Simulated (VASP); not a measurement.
Li2Y:

```
Li Y
1.0
    -2.01484    2.01484    3.30455
     2.01484   -2.01484    3.30455
     2.01484    2.01484   -3.30455
Li Y
2 1
Direct
  0.59300 0.59300 0.00000
  0.40700 0.40700 0.00000
  0.00000 0.00000 0.00000
```

| Item | Value |
| --- | --- |
| Program | VASP 6.6.1 |
| Task | relaxation of cell and atoms |
| Functional | PBE |
| Potentials or basis | VASP PAW PBE potentials, release 64 (Li_sv, Y_sv) |
| Cutoff | 600 eV |
| k mesh | 6 × 6 × 6 |
| Occupations | gaussian, width 0.1 eV |
| Spin | no spin polarisation |

At the start: pressure 18.4 GPa; volume 17.89 Å³/atom.

Task: How do energy, volume and symmetry change on relaxing?

Result: Over 13 steps the energy falls by 1406.8 meV/atom and the volume is 22.38 Å³/atom (+25.1 %); space group I4/mmm (No. 139, to 0.1 Å) before and after.

Step by step:
| step | energy change (eV) | largest force (eV/Å) | pressure (GPa) | volume (Å³) |
| --- | --- | --- | --- | --- |
| 1 | 0.0000 | 7.9656 | 18.43 | 53.66 |
| 2 | -3.6886 | 0.2476 | 0.73 | 70.86 |
| 3 | -3.7564 | 0.0059 | -0.31 | 72.98 |
| 4 | -3.7859 | 0.4226 | -1.96 | 77.32 |
| 5 | -4.0953 | 0.0567 | -2.15 | 74.54 |
| 6 | -4.1761 | 0.1715 | -1.91 | 72.26 |
| 7 | -4.1786 | 0.2014 | -1.84 | 71.92 |
| 8 | -4.2088 | 0.1961 | -0.35 | 68.21 |
| 9 | -4.2108 | 0.1951 | 0.24 | 66.98 |
| 10 | -4.2153 | 0.1283 | 0.18 | 66.98 |
| 11 | -4.2190 | 0.0115 | 0.07 | 66.99 |
| 12 | -4.2190 | 0.0004 | 0.06 | 66.99 |
| 13 | -4.2204 | 0.0058 | -0.11 | 67.14 |

Final structure:
```
Li Y
1.0
    -1.91591    1.91591    4.57289
     1.91591   -1.91591    4.57289
     1.91591    1.91591   -4.57289
Li Y
2 1
Direct
  0.67447 0.67447 0.00000
  0.32553 0.32553 0.00000
  0.00000 0.00000 0.00000
```

Caveat: the cutoff is under 1.25 times the usual one of these potentials, so pressure, stress and relaxed cells hold a basis-set (Pulay) error; the volume moved by over 15 % at a fixed basis, so the end points are rough.

Cost: the PBE cell relaxation behind this (3 atoms in its input) took 2 min of wall time on one MPI rank of Intel Xeon 6975P-C (Granite Rapids). Command: `mpirun -np 1 vasp_std > vasp.out`. The host was shared with other jobs.
